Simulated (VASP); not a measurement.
**Rh: single point with PBE**

Rh:

```
Rh
1.0
     4.00118    0.00000    0.00000
     0.00000    4.00118    0.00000
     0.00000    0.00000    4.00118
Rh
4
Direct
  0.03000 0.03000 0.03000
  0.47000 0.97000 0.53000
  0.53000 0.47000 0.97000
  0.97000 0.53000 0.47000
```

| Item | Value |
| --- | --- |
| Program | VASP 6.6.1 |
| Task | single point |
| Functional | PBE |
| Potentials or basis | VASP PAW PBE potentials, release 64 (Rh_pv) |
| Cutoff | 500 eV |
| k mesh | 4 × 4 × 4 |
| Occupations | gaussian, width 0.1 eV |
| Spin | no spin polarisation |

- Pressure: -17.0 GPa
- Largest force: 0.788 eV/Å
- Band gap on the k mesh: zero (bands 30 and 31 overlap by 0.94 eV)

Forces on the atoms (eV/Å):
```
Rh  -0.455 -0.455 -0.455
Rh   0.455  0.455 -0.455
Rh  -0.455  0.455  0.455
Rh   0.455 -0.455  0.455
```

Levels at points of the mesh, in eV from the Fermi level:
```
           k point  band 26  band 27  band 28  band 29  band 30  band 31  band 32  band 33  band 34  band 35
(0.00, 0.00, 0.00)    -0.08    -0.08    -0.05     0.57     0.57     0.62     0.62     0.62     3.44     3.44
(0.50, 0.00, 0.00)    -1.25    -1.20    -1.20    -0.72    -0.72     0.00     0.00     0.62     0.62     7.85
(0.50, 0.50, 0.00)    -1.87    -1.43    -1.43    -0.93    -0.93    -0.37    -0.37     1.97     1.97     2.72
(0.50, 0.50, 0.50)    -0.16    -0.16    -0.16     0.22     0.22     0.22     0.22     1.23     1.23     1.23
```

It took 16 s on 1 thread of Intel(R) Xeon(R) Platinum 8488C (Sapphire Rapids) (shared host), peak memory 0.17 GiB.

Caveat: the k points lie up to 0.39 Å⁻¹ apart, too coarse for converged energies and pressures of a metal.
